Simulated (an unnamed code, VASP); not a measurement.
## Two plane-wave programs on Ga4Sb3P

The input INCAR:

```
ALGO = Normal
EDIFF = 1E-6
ENCUT = 500
GGA = PE
GGA_COMPAT = F
ISIF = 2
ISMEAR = -1
LASPH = T
LCHARG = F
LREAL = F
LWAVE = F
NBANDS = 46
NELM = 120
PREC = Accurate
SIGMA = 0.02
```

The input KPOINTS:

```
k-points
0
Gamma
  8 8 8
```

File POSCAR:

```
Ga4Sb3P
1.0
    2.1132206001      1.2200684823     13.7826632555
   -2.1132206001      1.2200684823     13.7826632555
    0.0000000000     -2.4401369646     13.7826632555
P Sb Ga
1 3 4
Direct
   -0.0001744851     -0.0001744851     -0.0001744851
    0.7467285977      0.7467285977      0.7467285977
    0.4999272530      0.4999272530      0.4999272530
    0.2531594903      0.2531594903      0.2531594903
    0.6823115612      0.6823115612      0.6823115612
    0.4359618907      0.4359618907      0.4359618907
    0.1893551400      0.1893551400      0.1893551400
    0.9427305522      0.9427305522      0.9427305522
```

Input for the unnamed code:

```yaml
crystal:
  lattice:
    - [2.1132206001, 1.2200684823, 13.7826632555]
    - [-2.1132206001, 1.2200684823, 13.7826632555]
    - [0.0, -2.4401369646, 13.7826632555]
  atoms:
    - { symbol: P, position: [-0.0001744851, -0.0001744851, -0.0001744851] }
    - { symbol: Sb, position: [0.7467285977, 0.7467285977, 0.7467285977] }
    - { symbol: Sb, position: [0.499927253, 0.499927253, 0.499927253] }
    - { symbol: Sb, position: [0.2531594903, 0.2531594903, 0.2531594903] }
    - { symbol: Ga, position: [0.6823115612, 0.6823115612, 0.6823115612] }
    - { symbol: Ga, position: [0.4359618907, 0.4359618907, 0.4359618907] }
    - { symbol: Ga, position: [0.18935514, 0.18935514, 0.18935514] }
    - { symbol: Ga, position: [0.9427305522, 0.9427305522, 0.9427305522] }
kpoints:
  mp_grid: { grid: [8, 8, 8] }
  band_path:
    path:
      - [[0.0, 0.0, 0.0], [-0.5, -0.5, -0.5], [-0.5, -0.1718907592694, -0.8281092407306]]
      - [[-0.1718907592694, 0.1718907592694, -0.5], [-2.660926554624e-16, -5.405567669815e-17, -0.5], [0.0, 0.0, 0.0], [-2.794324825826e-16, 0.3359453796347, -0.3359453796347]]
      - [[-0.3359453796347, -3.743236047488e-17, -0.6640546203653], [-0.5, -4.722730597931e-17, -0.5], [0.0, 0.0, 0.0]]
    npoints: 10
hamiltonian:
  xc: pbe
scf:
  occupations: { method: fermi_dirac, width: 0.02 }
  n_extra_bands: 6
output:
  forces: true
  stress: true
  eigenvalues: true
  write_density: true
  write_potential: true
  elf: true
  volumetric_format: npy
```

Alike in both runs: task single point; functional PBE; k mesh 8 × 8 × 8; occupations fermi-dirac, width 0.02 eV; no spin polarisation.

```csv
,VASP,unnamed code
version,VASP 6.6.1,unnamed code
potentials or method,"VASP PAW PBE potentials, release 64 (P, Sb, Ga_d)","plane waves, PAW"
plane-wave cutoff (eV),500,420
valence electrons in the cell,72,102
```

```tsv
	VASP	unnamed code	unnamed code less VASP
pressure (GPa)	2.1	2.0	-0.07
traceless stress, the component that is largest in VASP (GPa)	0.11	0.12	+0.006
rms of the force components (eV/Å)	0.014	0.014	+0.0007
```

Atom by atom the forces differ by 0.003 eV/Å (rms over components). The functional is the same, so the differences come from potentials, cutoffs and numerics. VASP's potentials hold 72 valence electrons a cell and the unnamed code's 102, so a difference there can come from the potentials and not from the codes.

Spin-orbit coupling is off throughout.

Time and hardware:

- unnamed code: 38 s of wall time on 4 threads of an Arm Neoverse V2, started by `dft run input.yaml --threads 4 --pin off --max-ram 6451MiB --backend cpu --events-out ev --progress --plain --runs-dir out`.

Each time is that of a single run on a shared host, so it is rough. A time includes anything else that the run computed. The unnamed code was a development build.
